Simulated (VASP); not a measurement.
Runs of VASP 6.6.1 on Al2Cu. The structure is that of space group P4/mmm (No. 123), or close to it. The cells are those of the table. 

```tsv
cell	gap on the mesh (eV)	pressure (GPa)
a = 3.965, b = 3.965, c = 2.894 Å, 3 atoms	none	5.2
a = 4.027, b = 4.027, c = 2.809 Å, 3 atoms	none	(a)
a = 4.088, b = 4.088, c = 2.766 Å, 3 atoms	none	3.4
a = 3.965, b = 3.965, c = 2.937 Å, 3 atoms	none	3.6
```

Alike in all rows: task single point; level r2SCAN; potentials or basis VASP PAW PBE potentials, release 64 (Al, Cu); no spin polarisation; k mesh 12 × 12 × 16; cutoff (eV) 520; smearing gaussian 0.15 eV.

Task: Fill in the values left out.

Result: (a) 5.0.

Caveats: the PAW data sets were made with another functional, which shifts forces and pressure a little; the cell stands under pressure (at least some runs); the stress differs along the axes, from 2 to 7 GPa (at least some runs); the stress differs along the axes, from -1 to 6 GPa (at least some runs).

A gap of «none» marks levels without a gap at the run's occupations.

Timing: 4 timed runs behind this (r2SCAN single point; inputs of 3 atoms) needed 7.7 to 9.5 min of wall time each, on one MPI rank of Intel Xeon Platinum 8488C (Sapphire Rapids). Launch command: `mpirun -np 1 vasp_std > vasp.out`. The hosts were shared with other jobs.
